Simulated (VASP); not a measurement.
# SiCl (Fm-3m) in VASP: notebook

SiCl is run at these levels: PBE; tasks: single point, relaxation of cell and atoms.

Everything below comes from runs of VASP 6.6.1. Logs are shortened: lines on timing, memory, paths and dates and some standing lists are left out, and cuts for length are marked.

### 1 The cell of the first run

Symmetry: Fm-3m, No. 225, cubic system. Conventional cell: a = 5.722 Å, b = 5.722 Å, c = 5.722 Å, α = 90.00°, β = 90.00°, γ = 90.00°. Si (site symmetry m-3m) has 6 Cl at 2.86 Å within 3.8 Å. Within 3.8 Å of Cl (site symmetry m-3m) lie 6 Si at 2.86 Å.

### 2 Single point, PBE

INCAR reads:

```
SYSTEM = SiCl
PREC = Accurate ; ENCUT = 500
EDIFF = 1E-6 ; ISMEAR = 0
SIGMA = 0.1 ; LREAL = .False.
LASPH = .True. ; NELM = 120
ALGO = Normal ; ISIF = 2
LWAVE = .False. ; LCHARG = .False.
GGA = PE ; NBANDS = 12
GGA_COMPAT = .False.
```

KPOINTS reads:

```
regular mesh
0
Gamma
  16 16 16
  0 0 0
```

POSCAR reads:

```
SiCl
1.0
    0.0000000000      2.8607907282      2.8607907282
    2.8607907282      0.0000000000      2.8607907282
    2.8607907282      2.8607907282      0.0000000000
Si Cl
1 1
Direct
    0.0000000000      0.0000000000      0.0000000000
    0.5000000000      0.5000000000      0.5000000000
```

Potentials or basis: VASP PAW PBE potentials, release 64 (Si, Cl).

On the command line:

```console
$ cat potpaw_PBE.64/Si/POTCAR potpaw_PBE.64/Cl/POTCAR > POTCAR
$ mpirun -np 1 vasp_std > vasp.out
```

OUTCAR:

```text
SYSTEM = SiCl
   PREC = Accurate
   ENCUT = 500
   EDIFF = 1E-6
   ISMEAR = 0
   LREAL = .False.
   LASPH = .True.
   NELM = 120
   ISIF = 2
   GGA = PE

 ion  position               nearest neighbor table
   1  0.000  0.000  0.000-   2 2.86   2 2.86   2 2.86   2 2.86   2 2.86   2 2.86
   2  0.500  0.500  0.500-   1 2.86   1 2.86   1 2.86   1 2.86   1 2.86   1 2.86

  LATTYP: Found a face centered cubic cell.
 ALAT       =     5.7215814564

  Lattice vectors:

 A1 = (   0.0000000000,   2.8607907282,   2.8607907282)
 A2 = (   2.8607907282,   0.0000000000,   2.8607907282)
 A3 = (   2.8607907282,   2.8607907282,   0.0000000000)

Analysis of symmetry for initial positions (statically):
=====================================================================
 Subroutine PRICEL returns:
 Original cell was already a primitive cell.

 Routine SETGRP: Setting up the symmetry group for a
 face centered cubic supercell.

 Subroutine GETGRP returns: Found 48 space group operations
 (whereof 48 operations were pure point group operations)
 out of a pool of 48 trial point group operations.

The static configuration has the point symmetry O_h .

Analysis of symmetry for dynamics (positions and initial velocities):
=====================================================================
 Subroutine PRICEL returns:
 Original cell was already a primitive cell.

 Routine SETGRP: Setting up the symmetry group for a
 face centered cubic supercell.

 Subroutine GETGRP returns: Found 48 space group operations
 (whereof 48 operations were pure point group operations)
 out of a pool of 48 trial point group operations.

The dynamic configuration has the point symmetry O_h .

 Subroutine INISYM returns: Found 48 space group operations
 (whereof 48 operations are pure point group operations),
 and found     1 'primitive' translations

----------------------------------------------------------------------------------------

                                     Primitive cell

  volume of cell :      46.8261

  direct lattice vectors                    reciprocal lattice vectors
     0.000000000  2.860790728  2.860790728    -0.174776853  0.174776853  0.174776853
     2.860790728  0.000000000  2.860790728     0.174776853 -0.174776853  0.174776853
     2.860790728  2.860790728  0.000000000     0.174776853  0.174776853 -0.174776853

  length of vectors
     4.045769047  4.045769047  4.045769047     0.302722389  0.302722389  0.302722389

  position of ions in fractional coordinates (direct lattice)
     0.000000000  0.000000000  0.000000000
     0.500000000  0.500000000  0.500000000

  ion indices of the primitive-cell ions
   primitive index   ion index
                 1           1
                 2           2

----------------------------------------------------------------------------------------

 KPOINTS: regular mesh

Automatic generation of k-mesh.
 Grid dimensions read from file:
 generate k-points for:   16   16   16

 Generating k-lattice:

  Cartesian coordinates                     Fractional coordinates (reciprocal lattice)
    -0.010923553  0.010923553  0.010923553     0.062500000  0.000000000  0.000000000
     0.010923553 -0.010923553  0.010923553     0.000000000  0.062500000  0.000000000
     0.010923553  0.010923553 -0.010923553     0.000000000  0.000000000  0.062500000

  Length of vectors
     0.018920149  0.018920149  0.018920149

  Shift w.r.t. Gamma in fractional coordinates (k-lattice)
     0.000000000  0.000000000  0.000000000

 Subroutine IBZKPT returns following result:
 ===========================================

 Found    145 irreducible k-points:

 Following reciprocal coordinates:
            Coordinates               Weight
  0.000000  0.000000  0.000000      1.000000
  0.062500  0.000000  0.000000      8.000000
  0.125000  0.000000  0.000000      8.000000
  0.187500  0.000000  0.000000      8.000000
  0.250000  0.000000  0.000000      8.000000
  0.312500  0.000000  0.000000      8.000000
[... 16 lines left out ...]
 -0.125000  0.062500  0.000000     24.000000
 -0.062500  0.062500  0.000000     12.000000
 [... further k-points ...]
   k-points           NKPTS =    145   k-points in BZ     NKDIM =    145   number of bands    NBANDS=     12
   number of dos      NEDOS =    301   number of ions     NIONS =      2
   total plane-waves  NPLWV =  27000
   dimension x,y,z NGX =    30 NGY =   30 NGZ =   30
   dimension x,y,z NGXF=    60 NGYF=   60 NGZF=   60
   ions per type =               1   1
   NGX,Y,Z   is equivalent  to a cutoff of  12.33, 12.33, 12.33 a.u.
   NGXF,Y,Z  is equivalent  to a cutoff of  24.65, 24.65, 24.65 a.u.
 SYSTEM =  SiCl
   PREC   = accura    normal or accurate (medium, high low for compatibility)
   ISTART =      0    job   : 0-new  1-cont  2-samecut
   ICHARG =      2    charge: 1-file 2-atom 10-const
   ISPIN  =      1    spin polarized calculation?
   LNONCOLLINEAR =      F non collinear calculations
   LSORBIT =      F    spin-orbit coupling
   LASPH  =      T    aspherical Exc in radial PAW
   ENCUT  =  500.0 eV  36.75 Ry    6.06 a.u.   7.38  7.38  7.38*2*pi/ulx,y,z
   NELM   =    120;   NELMIN=  2; NELMDL= -5     # of ELM steps
   EDIFF  = 0.1E-05   stopping-criterion for ELM
   LREAL  =      F    real-space projection
   EDIFFG = 0.1E-04   stopping-criterion for IOM
   NSW    =      0    number of steps for IOM
   IBRION =     -1    ionic relax: 0-MD 1-quasi-New 2-CG
   NFREE  =      0    steps in history (QN), initial steepest desc. (CG)
   ISIF   =      2    stress and relaxation
   ISYM   =      2    0-nonsym 1-usesym 2-fastsym
   POTIM  = 0.5000    time-step for ionic-motion
   TEBEG  =    0.0;   TEEND  =   0.0 temperature during run
   PSTRESS=    0.0 pullay stress
   NELECT =      11.0000    total number of electrons
   NUPDOWN=      -1.0000    fix difference up-down
   EMIN   =  10.00;   EMAX   =-10.00  energy-range for DOS
   EFERMI =   0.00;   METHOD = LEGACY
   ISMEAR =     0;   SIGMA  =   0.10  broadening in eV -4-tet -1-fermi 0-gaus
   EFERMI_NEDOS =   21; number of points for ismear=-14 and -15
   IALGO  =     38    algorithm
   IMIX   =      4    mixing-type and parameters
     AMIX     =   0.40;   BMIX     =  1.00
     AMIX_MAG =   1.60;   BMIX_MAG =  1.00
  volume/ion in A,a.u.               =      23.41       158.00
  Fermi-wavevector in a.u.,A,eV,Ry     =   1.010128  1.908865 13.882815  1.020358
  Thomas-Fermi vector in A             =   2.143098
   LORBIT       =      0    0 simple, 1 ext, 2 COOP (PROOUT), +10 PAW based schemes
   GGA     = PE    functional components
   LHFCALC =     F    Hartree Fock is set to
   AEXX    =    0.0000 exact exchange contribution
   IVDW    =     0    specifies the selected vdW correction
   LEPSILON=     F    determine dielectric tensor
   LRPA    =     F    only Hartree local field effects (RPA)
 non-spin polarized calculation
 Gauss-broadening in eV      SIGMA  =   0.10
  energy-cutoff  :      500.00
  volume of cell :       46.83
 maximum number of plane-waves:      1243
 NGX is ok and might be reduce to    30

 number of electron      11.0000000 magnetization

 Free energy of the ion-electron system (eV)
  ---------------------------------------------------
  ext. energy  EPLUGINS =         0.00000000
  ---------------------------------------------------
  free energy    TOTEN  =        -6.00280905 eV

  energy without entropy =       -5.99613421  energy(sigma->0) =       -5.99947163

 E-fermi :   5.1319     XC(G=0):  -9.0823

 val. band max:        5.1134473673   @ k =  -0.3125   0.3125   0.0000
 cond. band min:       5.1388141993   @ k =   0.3125   0.2500   0.0625
 fundamental gap:      0.0253668320
 Fermi energy:         5.1319364688

 k-point     1 :       0.0000    0.0000    0.0000
  band No.  band energies     occupation
      1     -12.3652      2.00000
      2      -1.8936      2.00000
      3       0.1826      2.00000
      4       0.1826      2.00000
      5       0.1826      2.00000
      6       7.4861      0.00000
      7       7.4861      0.00000
      8       7.4861      0.00000
      9      10.2175      0.00000
     10      10.2175      0.00000
     11      10.2175      0.00000
     12      11.7526      0.00000

 k-point     2 :       0.0625    0.0000    0.0000
  band No.  band energies     occupation
      1     -12.3498      2.00000
      2      -2.0341      2.00000
      3       0.1797      2.00000
      4       0.1797      2.00000
      5       0.3205      2.00000
      6       7.2908      0.00000
      7       7.3400      0.00000
      8       7.3400      0.00000
      9      10.2391      0.00000
     10      10.3123      0.00000
     11      10.3123      0.00000
     12      11.9700      0.00000

 k-point     3 :       0.1250    0.0000    0.0000
  band No.  band energies     occupation
      1     -12.3055      2.00000
      2      -2.3695      2.00000
      3       0.1720      2.00000
      4       0.1720      2.00000
      5       0.6502      2.00000
      6       6.8043      0.00000
      7       6.9833      0.00000
      8       6.9833      0.00000
      9      10.2892      0.00000
     10      10.5783      0.00000
     11      10.5783      0.00000
     12      12.5558      0.00000
[... 286 lines left out ...]
 k-point    23 :      -0.1250    0.0625    0.0000
  band No.  band energies     occupation
      1     -12.2728      2.00000
      2      -2.5562      2.00000
      3       0.0327      2.00000
      4       0.2257      2.00000
      5       0.8996      2.00000
      6       6.3410      0.00000
      7       6.5952      0.00000
      8       7.1685      0.00000
      9      10.2411      0.00000
     10      10.5750      0.00000
     11      11.1128      0.00000
     12      12.4581      0.00000

 k-point    24 :      -0.0625    0.0625    0.0000
  band No.  band energies     occupation
      1     -12.3249      2.00000
      2      -2.2257      2.00000
      3       0.1024      2.00000
      4       0.2086      2.00000
      5       0.5457      2.00000
      6       6.8971      0.00000
      7       7.0166      0.00000
      8       7.3845      0.00000
      9      10.1924      0.00000
     10      10.3521      0.00000
     11      10.6657      0.00000
     12      12.0415      0.00000

 [... further k-points ...]

------------------------ aborting loop because EDIFF is reached ----------------------------------------

  FORCE on cell =-STRESS in cart. coord.  units (eV):
  Direction    XX          YY          ZZ          XY          YZ          ZX
  --------------------------------------------------------------------------------------
  -------------------------------------------------------------------------------------
  Total       -0.0047657     -0.0047657     -0.0047657     -0.0000000     -0.0000000      0.0000000
  in kB       -0.1630593     -0.1630593     -0.1630593     -0.0000000     -0.0000000      0.0000000
  external PRESSURE =      -0.1630593 kB  Pullay stress =       0.0000000 kB

 VOLUME and BASIS-vectors are now :
 -----------------------------------------------------------------------------
  energy-cutoff  :      500.00
  volume of cell :       46.83
      direct lattice vectors                 reciprocal lattice vectors
     0.000000000  2.860790728  2.860790728    -0.174776853  0.174776853  0.174776853
     2.860790728  0.000000000  2.860790728     0.174776853 -0.174776853  0.174776853
     2.860790728  2.860790728  0.000000000     0.174776853  0.174776853 -0.174776853

 POSITION                                       TOTAL-FORCE (eV/Angst)
 -----------------------------------------------------------------------------------
      0.00000      0.00000      0.00000         0.000000      0.000000     -0.000000
      2.86079      2.86079      2.86079         0.000000      0.000000      0.000000
 -----------------------------------------------------------------------------------
    total drift:                                0.000000     -0.000000      0.000000

  FREE ENERGIE OF THE ION-ELECTRON SYSTEM (eV)
  ---------------------------------------------------
  free  energy   TOTEN  =        -6.0028090478 eV

  energy  without entropy=       -5.9961342079  energy(sigma->0) =       -5.99947163
```

It took 2 min on 1 thread of Intel Xeon 8481C, shared host; peak memory 0.21 GiB.

Results:

* Free energy: -6.0028 eV
* Pressure: 0.0 GPa
* Band gap on the k mesh: zero (an odd number of electrons rules out a gap without spin polarisation)

Caveat: an odd number of electrons without spin polarisation forces a metal; a magnetic or distorted state may lie lower.

### 3 Relaxation of cell and atoms, PBE

This run uses another cell than the first one, of 23.48 Å³/atom.

INCAR reads:

```
ALGO     = Normal         # electronic algorithm
EDIFF    = 1E-7           # SCF threshold, eV
EDIFFG   = -0.01          # ionic threshold
ENCUT    = 500            # plane-wave cutoff, eV
GGA      = PE             # functional
GGA_COMPAT= False        
IBRION   = 2              # ionic algorithm
ISIF     = 3              # what is computed and relaxed
ISMEAR   = 0              # smearing method
LASPH    = True           # aspherical terms in the spheres
LCHARG   = False          # write CHGCAR
LREAL    = False          # projectors in reciprocal space
LWAVE    = False          # write WAVECAR
NELM     = 120            # most SCF steps
NELMIN   = 4            
NSW      = 100            # ionic steps
PREC     = Accurate       # precision mode
SIGMA    = 0.1            # smearing width, eV
```

KPOINTS reads:

```
k-points
0
Gamma
  16 16 16
```

POSCAR reads:

```
SiCl
1.0
    0.0000000000      2.8634850167      2.8634850167
    2.8634850167      0.0000000000      2.8634850167
    2.8634850167      2.8634850167      0.0000000000
Si Cl
1 1
Direct
    0.0000000000      0.0000000000      0.0000000000
    0.5000000000      0.5000000000      0.5000000000
```

Potentials or basis: VASP PAW PBE potentials, release 64 (Si, Cl).

On the command line:

```console
$ cat potpaw_PBE.64/Si/POTCAR potpaw_PBE.64/Cl/POTCAR > POTCAR
$ mpirun -np 1 vasp_std > vasp.out
```

Wall time 67 s (1 thread of Intel Xeon 8481C, shared host); peak memory 0.21 GiB.

The run converged. Its results:

| Property | Result |
| --- | --- |
| Free energy | -6.0029 eV |
| Relaxed volume | 23.42 Å³/atom |
| Relaxed cell | a = 4.046 Å, b = 4.046 Å, c = 4.046 Å, α = 60.00°, β = 60.00°, γ = 60.00° |
| Space group after relaxing (to 0.1 Å) | Fm-3m (No. 225) |
| Energy gained by relaxing | 0.0 meV/atom |
| Ionic steps | 2 |
| Pressure after relaxing | 0.0 GPa |
| Band gap on the k mesh | zero (an odd number of electrons rules out a gap without spin polarisation) |

Final structure:
```
Si Cl
1.0
     0.00000    2.86101    2.86101
     2.86101    0.00000    2.86101
     2.86101    2.86101    0.00000
Si Cl
1 1
Direct
  0.00000 0.00000 0.00000
  0.50000 0.50000 0.50000
```

Levels at points of the mesh, in eV from the Fermi level:
```tsv
k point	band 1	band 2	band 3	band 4	band 5	band 6	band 7	band 8	band 9
(0.00, 0.00, 0.00)	-17.50	-7.03	-4.95	-4.95	-4.95	2.35	2.35	2.35	5.09
(0.50, 0.00, 0.00)	-17.05	-9.19	-5.00	-5.00	-2.33	-1.39	0.14	0.14	6.67
(0.50, 0.50, 0.00)	-16.95	-7.21	-6.99	-5.86	-5.86	2.40	2.41	2.55	2.55
```

Caveat: an odd number of electrons without spin polarisation forces a metal; a magnetic or distorted state may lie lower.

### 4 Single point, PBE

This run uses another cell than the first one, of 23.48 Å³/atom.

INCAR reads:

```
PREC = Accurate
ENCUT = 500
EDIFF = 1E-6
ISMEAR = 0
SIGMA = 0.1
LREAL = False
LASPH = True
NELM = 120
ALGO = Normal
ISIF = 2
LWAVE = False
LCHARG = False
GGA = PE
NBANDS = 12
GGA_COMPAT = False
```

KPOINTS reads:

```
Automatic mesh
0
Gamma
  6 6 6
```

POSCAR is that of step 3.

On the command line:

```console
$ cat potpaw_PBE.64/Si/POTCAR potpaw_PBE.64/Cl/POTCAR > POTCAR
$ mpirun -np 1 vasp_std > vasp.out
```

Run time: 10 s. Hardware: 1 thread of Intel Xeon 8481C, shared host; peak memory 0.16 GiB.

It converged, with:

- Free energy: -5.9792 eV
- Pressure: 0.1 GPa
- Band gap on the k mesh: zero (an odd number of electrons rules out a gap without spin polarisation)

Levels at points of the mesh, in eV from the Fermi level:
```tsv
k point	band 3	band 4	band 5	band 6	band 7	band 8
(0.00, 0.00, 0.00)	-4.87	-4.87	-4.87	2.41	2.41	2.41
(0.50, 0.00, 0.00)	-4.92	-4.92	-2.27	-1.33	0.21	0.21
(0.50, 0.50, 0.00)	-6.93	-5.78	-5.78	2.47	2.48	2.60
```

Caveat: an odd number of electrons without spin polarisation forces a metal; a magnetic or distorted state may lie lower.

### 5 The runs side by side

```csv
task,cell,k mesh,gap on the mesh (eV),pressure (GPa)
single point,"a = 4.046 Å, angles 60.0°, 2 atoms",16 × 16 × 16,none,0.0
relaxation of cell and atoms,"relaxed from a = 4.050 Å, angles 60.0°, 2 atoms",16 × 16 × 16,none,0.0
single point,"a = 4.050 Å, angles 60.0°, 2 atoms",6 × 6 × 6,none,0.1
```

Alike in all rows: level PBE; potentials or basis VASP PAW PBE potentials, release 64 (Si, Cl); no spin polarisation; cutoff (eV) 500; smearing gaussian 0.1 eV.

Caveats: an odd number of electrons without spin polarisation forces a metal; a magnetic or distorted state may lie lower.

Absolute energies hang on the potentials; compare differences alone.

The gap in the log of VASP goes by the Fermi energy; the results here count the filled bands.